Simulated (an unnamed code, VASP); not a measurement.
# B in VASP and in the unnamed code

The input INCAR:

```
PREC = Accurate ; ENCUT = 600
EDIFF = 1E-6 ; ISMEAR = 0
SIGMA = 0.02 ; LREAL = Auto
LASPH = True ; NELM = 60
ALGO = Normal ; ISIF = 3
LWAVE = False ; LCHARG = False
GGA = PS ; IBRION = 2
NSW = 70 ; EDIFFG = -0.005
KPAR = 4
```

KPOINTS

```
Automatic mesh
0
Gamma
  6 6 4
```

POSCAR

```
B
1.0
    5.0405978582      0.0000000000      0.0000000000
    0.0000000000      5.6081683693      0.0000000000
    0.0000000000      0.0000000000      6.9236257140
B
28
Direct
    0.6528536502      0.9073764407      0.2909945179
    0.3471463498      0.0926235593      0.2909945179
    0.1528536502      0.5926235593      0.2090054821
    0.8471463498      0.4073764407      0.2090054821
    0.3471463498      0.0926235593      0.7090054821
    0.6528536502      0.9073764407      0.7090054821
    0.8471463498      0.4073764407      0.7909945179
    0.1528536502      0.5926235593      0.7909945179
    0.1479223526      0.7712170183      0.0000000000
    0.8520776474      0.2287829817      0.0000000000
    0.6479223526      0.7287829817      0.5000000000
    0.3520776474      0.2712170183      0.5000000000
    0.8356372350      0.9919419226      0.5000000000
    0.1643627650      0.0080580774      0.5000000000
    0.3356372350      0.5080580774      0.0000000000
    0.6643627650      0.4919419226      0.0000000000
    0.3393965561      0.7810920048      0.3743360464
    0.6606034439      0.2189079952      0.3743360464
    0.8393965561      0.7189079952      0.1256639536
    0.1606034439      0.2810920048      0.1256639536
    0.6606034439      0.2189079952      0.6256639536
    0.3393965561      0.7810920048      0.6256639536
    0.1606034439      0.2810920048      0.8743360464
    0.8393965561      0.7189079952      0.8743360464
    0.1701487794      0.5206504840      0.5000000000
    0.8298512206      0.4793495160      0.5000000000
    0.6701487794      0.9793495160      0.0000000000
    0.3298512206      0.0206504840      0.0000000000
```

Input for the unnamed code:

```yaml
crystal:
  lattice:
    - [5.0405978582, 0.0, 0.0]
    - [0.0, 5.6081683693, 0.0]
    - [0.0, 0.0, 6.923625714]
  atoms:
    - { symbol: B, position: [0.6528536502, 0.9073764407, 0.2909945179] }
    - { symbol: B, position: [0.3471463498, 0.0926235593, 0.2909945179] }
    - { symbol: B, position: [0.1528536502, 0.5926235593, 0.2090054821] }
    - { symbol: B, position: [0.8471463498, 0.4073764407, 0.2090054821] }
    - { symbol: B, position: [0.3471463498, 0.0926235593, 0.7090054821] }
    - { symbol: B, position: [0.6528536502, 0.9073764407, 0.7090054821] }
    - { symbol: B, position: [0.8471463498, 0.4073764407, 0.7909945179] }
    - { symbol: B, position: [0.1528536502, 0.5926235593, 0.7909945179] }
    - { symbol: B, position: [0.1479223526, 0.7712170183, 0.0] }
    - { symbol: B, position: [0.8520776474, 0.2287829817, 0.0] }
    - { symbol: B, position: [0.6479223526, 0.7287829817, 0.5] }
    - { symbol: B, position: [0.3520776474, 0.2712170183, 0.5] }
    - { symbol: B, position: [0.835637235, 0.9919419226, 0.5] }
    - { symbol: B, position: [0.164362765, 0.0080580774, 0.5] }
    - { symbol: B, position: [0.335637235, 0.5080580774, 0.0] }
    - { symbol: B, position: [0.664362765, 0.4919419226, 0.0] }
    - { symbol: B, position: [0.3393965561, 0.7810920048, 0.3743360464] }
    - { symbol: B, position: [0.6606034439, 0.2189079952, 0.3743360464] }
    - { symbol: B, position: [0.8393965561, 0.7189079952, 0.1256639536] }
    - { symbol: B, position: [0.1606034439, 0.2810920048, 0.1256639536] }
    - { symbol: B, position: [0.6606034439, 0.2189079952, 0.6256639536] }
    - { symbol: B, position: [0.3393965561, 0.7810920048, 0.6256639536] }
    - { symbol: B, position: [0.1606034439, 0.2810920048, 0.8743360464] }
    - { symbol: B, position: [0.8393965561, 0.7189079952, 0.8743360464] }
    - { symbol: B, position: [0.1701487794, 0.520650484, 0.5] }
    - { symbol: B, position: [0.8298512206, 0.479349516, 0.5] }
    - { symbol: B, position: [0.6701487794, 0.979349516, 0.0] }
    - { symbol: B, position: [0.3298512206, 0.020650484, 0.0] }
basis:
  ecutwfc: 420
kpoints:
  mp_grid: { grid: [6, 6, 4] }
hamiltonian:
  xc: pbesol
scf:
  occupations: { method: gaussian, width: 0.02 }
output:
  forces: true
  stress: true
  eigenvalues: true
relax:
  adjacent_minimum: "off"
  f_tol: 0.005
  max_steps: 50
  cell: { stress_tol: 0.05 }
```

Alike in both runs: task relaxation of cell and atoms; functional PBEsol; k mesh 6 × 6 × 4; occupations gaussian, width 0.02 eV; no spin polarisation.

|  | VASP | unnamed code |
| --- | --- | --- |
| version | VASP 6.6.1 | unnamed code |
| potentials or method | VASP PAW PBE potentials, release 64 (B) | scalar-relativistic, plane waves, PAW |
| plane-wave cutoff (eV) | 600 | 420 |
| valence electrons in the cell | 84 | 84 |

The unnamed code gave:

- gap on the k mesh at the Fermi level, each at its own relaxed structure (eV): 1.49
- relaxed volume (Å³/atom): 6.89
- relaxed length of the cell vector where the two differ most in proportion (Å): 5.023

Question: Estimate VASP's values.

Answer: gap on the k mesh at the Fermi level, each at its own relaxed structure (eV): 1.49; relaxed volume (Å³/atom): 6.90; relaxed length of the cell vector where the two differ most in proportion (Å): 5.025.

VASP's potentials were made for PBE, not for PBEsol.

How long it took:

|  | VASP | unnamed code |
| --- | --- | --- |
| wall time | not given | 99 s |
| run on | 4 cores (one MPI rank each) | 8 threads |
| processor | virtual AMD Turin | Intel Xeon at 2.5 GHz (Skylake/Cascade Lake) |
| launch command | `mpirun -np 4 vasp_std > vasp.out` | `dft run input.yaml --threads 8 --pin off --max-ram 22528MiB --backend cpu --events-out ev --progress --plain --runs-dir out` |

Each run was timed once on a shared host, so it is rough. The unnamed code's time covers its whole relaxation, of 8 steps. The unnamed code was a development build. These times show the scale of the cost.
